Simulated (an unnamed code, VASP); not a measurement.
## Ga2GeO2: VASP beside the unnamed code

INCAR

```
PREC = Accurate ; ENCUT = 600
EDIFF = 1E-6 ; ISMEAR = 0
SIGMA = 0.1 ; LREAL = False
LASPH = True ; NELM = 80
ALGO = Normal ; ISIF = 3
LWAVE = False ; LCHARG = False
GGA = PE ; IBRION = 2
NSW = 90 ; EDIFFG = -0.04
```

KPOINTS

```
regular mesh
0
Gamma
  6 6 4
```

Contents of POSCAR:

```
Ga2GeO2
1.0
    3.9919173900      0.0000000000      0.0000000000
   -1.9959586900      3.4571018700      0.0000000000
    0.0000000000      0.0000000000      6.3222858200
Ga Ge O
2 1 2
Direct
    0.6666666700      0.3333333300      0.3573464800
    0.3333333300      0.6666666700      0.6426535200
    0.0000000000      0.0000000000      0.0000000000
    0.6666666700      0.3333333300      0.7381863600
    0.3333333300      0.6666666700      0.2618136400
```

Input for the unnamed code:

```yaml
crystal:
  lattice:
    - [3.99191739, 0.0, 0.0]
    - [-1.99595869, 3.45710187, 0.0]
    - [0.0, 0.0, 6.32228582]
  atoms:
    - { symbol: Ga, position: [0.66666667, 0.33333333, 0.35734648] }
    - { symbol: Ga, position: [0.33333333, 0.66666667, 0.64265352] }
    - { symbol: Ge, position: [0.0, 0.0, 0.0] }
    - { symbol: O, position: [0.66666667, 0.33333333, 0.73818636] }
    - { symbol: O, position: [0.33333333, 0.66666667, 0.26181364] }
basis:
  ecutwfc: 420
kpoints:
  mp_grid: { grid: [6, 6, 4] }
hamiltonian:
  xc: pbe
scf:
  occupations: { method: gaussian, width: 0.1 }
  lower_state_search: "off"
output:
  forces: true
  stress: true
  eigenvalues: true
relax:
  adjacent_minimum: "off"
  f_tol: 0.04
  max_steps: 70
  cell: { stress_tol: 0.4 }
```

Change from the starting cell: species swapped into the YAl2Si2 type (P-3m1, No. 164).

Alike in both runs: task relaxation of cell and atoms; functional PBE; k mesh 6 × 6 × 4; occupations gaussian, width 0.1 eV; no spin polarisation.

|  | VASP | unnamed code |
| --- | --- | --- |
| version | VASP 6.6.1 | unnamed code |
| potentials or method | VASP PAW PBE potentials, release 64 (Ga_d, Ge_d, O), cutoff 600 eV | scalar-relativistic, plane waves, PAW |
| valence electrons in the cell | 52 | 52 |

```csv
,VASP,unnamed code,unnamed code less VASP
"gap on the k mesh at the Fermi level, each at its own relaxed structure (eV)",none,none,-
relaxed volume (Å³/atom),13.95,14.51,+0.562
relaxed length of the cell vector where the two differ most in proportion (Å),8.078,8.562,+0.4831
```

A gap of «none» marks a metal or a gap that the smearing closes. One of these differences is far larger than is usual between the two programs; its cause wasn't traced.

Noted on VASP's run: the volume moved by over 15 %.

Run times:

- unnamed code: 299 s of wall time on 1 thread of an Intel Xeon at 2.5 GHz (Skylake/Cascade Lake), started by `dft run input.yaml --threads 1 --pin off --max-ram 2560MiB --backend cpu --events-out ev --progress --plain --runs-dir out`.

Each run was timed once on a shared host, so it is rough. The unnamed code's time covers its whole relaxation, of 28 steps. The unnamed code was a development build.
